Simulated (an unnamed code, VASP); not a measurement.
## LuAlN2 in VASP and in the unnamed code

```
CELL_PARAMETERS angstrom
1.55416 0.89730 5.01085
-1.55416 0.89730 5.01085
0.00000 -1.79459 5.01085
ATOMIC_POSITIONS crystal
Al 0.00000 0.00000 0.00000
Lu 0.50000 0.50000 0.50000
N 0.25952 0.25952 0.25952
N 0.74048 0.74048 0.74048
```

Alike in both runs: task single point; functional r2SCAN; k mesh 8 × 8 × 8; no spin polarisation.

|  | VASP | unnamed code |
| --- | --- | --- |
| version | VASP 6.6.1 | unnamed code |
| potentials or method | VASP PAW PBE potentials, release 64 (Al, Lu, N) | plane waves, PAW |
| plane-wave cutoff (eV) | 520 | 500 |
| occupations | gaussian, width 0.01 eV | fixed |
| valence electrons in the cell | 38 | 38 |

The unnamed code gave:

| Quantity | Value |
| --- | --- |
| gap on the k mesh at the Fermi level (eV) | 0.93 |
| pressure (GPa) | 7.1 |
| traceless stress, the component that is largest in VASP (GPa) | 0.13 |
| rms of the force components (eV/Å) | 0.043 |

Task: What did VASP give for the same quantities?

Result: gap on the k mesh at the Fermi level (eV): 0.94; pressure (GPa): 8.2; traceless stress, the component that is largest in VASP (GPa): 0.19; rms of the force components (eV/Å): 0.099.

VASP's potentials were made for PBE, not for r2SCAN. Atom by atom the forces differ by 0.056 eV/Å (rms over components).

Neither program's run includes spin-orbit coupling.

How long it took:

|  | VASP | unnamed code |
| --- | --- | --- |
| wall time | not given | 4.3 s |
| run on | 1 core | 2 threads |
| processor | Intel Xeon Platinum 8488C (Sapphire Rapids) | Arm Neoverse V2 |
| launch command | `mpirun -np 1 vasp_std > vasp.out` | `dft run input.yaml --threads 2 --pin off --max-ram 2764MiB --backend cpu --events-out ev --progress --plain --runs-dir out` |

Each time is that of a single run on a shared host, so it is rough. A run may also have computed things that aren't shown. The unnamed code was a development build.
